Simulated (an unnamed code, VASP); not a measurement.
**Two plane-wave programs on Au**

```
CELL_PARAMETERS angstrom
2.74841 0.00000 0.00000
0.00000 2.74841 0.00000
0.00000 0.00000 2.74841
ATOMIC_POSITIONS crystal
Au 0.50000 0.50000 0.50000
```

Alike in both runs: task relaxation of cell and atoms; functional HF; k mesh 5 × 5 × 5; occupations fermi-dirac, width 0.05 eV; no spin polarisation.

|  | VASP | unnamed code |
| --- | --- | --- |
| version | VASP 6.6.1 | unnamed code |
| potentials or method | VASP PAW PBE potentials, release 64 (Au_sv_GW) | unnamed-code PAW |
| plane-wave cutoff (eV) | 540 | 420 |
| valence electrons in the cell | 19 | 19 |

The unnamed code gave:

| Item | Value |
| --- | --- |
| gap on the k mesh at the Fermi level, each at its own relaxed structure (eV) | none |
| relaxed volume (Å³/atom) | 23.75 |
| relaxed length of the cell vector where the two differ most in proportion (Å) | 2.875 |

Question: Which values does VASP return?

Answer: gap on the k mesh at the Fermi level, each at its own relaxed structure (eV): none; relaxed volume (Å³/atom): 23.03; relaxed length of the cell vector where the two differ most in proportion (Å): 2.845.

VASP's potentials were made for PBE, not for HF. A gap of «none» marks a metal or a gap that the smearing closes.

The k mesh is coarse, so the values compare programs but aren't converged. Neither program's run includes spin-orbit coupling. Noted on the unnamed code's run: the plane-wave basis is chosen anew once the cell has moved, so the energies of steps on either side of that aren't comparable.

How long it took:

- unnamed code: 30 s of wall time on 1 NVIDIA H100 GPU, with 2 threads of an AMD EPYC 7R13 (Zen 3).

Each time is that of a single run on a shared host, so it is rough. The unnamed code's time covers its whole relaxation, of 5 steps. The unnamed code was a development build.
